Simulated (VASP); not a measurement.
Here is a VASP 6.6.1 calculation.

INCAR

```
ALGO = Normal ; EDIFF = 1E-6
ENCUT = 600 ; GGA = PE
GGA_COMPAT = False ; ISIF = 2
ISMEAR = -1 ; LASPH = True
LCHARG = False ; LREAL = False
LWAVE = False ; NBANDS = 16
NELM = 120 ; PREC = Accurate
SIGMA = 0.01
```

File KPOINTS:

```
k-points
0
Gamma
  8 8 4
```

Contents of POSCAR:

```
AlN
1.0
    3.1297569663      0.0000000289      0.0000000000
   -1.5648785082      2.7104490260      0.0000000000
    0.0000000000      0.0000000000      5.0174032534
Al N
2 2
Direct
    0.6666666664      0.3333333335      0.4992353702
    0.3333333327      0.6666666664      0.9992353703
    0.6666666664      0.3333333335      0.8807646303
    0.3333333327      0.6666666664      0.3807646301
```

Potentials or basis: VASP PAW PBE potentials, release 64 (Al, N).

Command:

```bash
$ cat potpaw_PBE.64/Al/POTCAR potpaw_PBE.64/N/POTCAR > POTCAR
$ mpirun -np 1 vasp_std > vasp.out
```

Question: What does it give for the band gap on the k mesh?

Answer: 4.05 eV.

Question: What does it give for the pressure?

Answer: -0.3 GPa.

The PBE single point behind this (4 atoms in its input) took 22 s (wall time) on one MPI rank of Intel Xeon 8481C. The host was shared, so the time is rough.
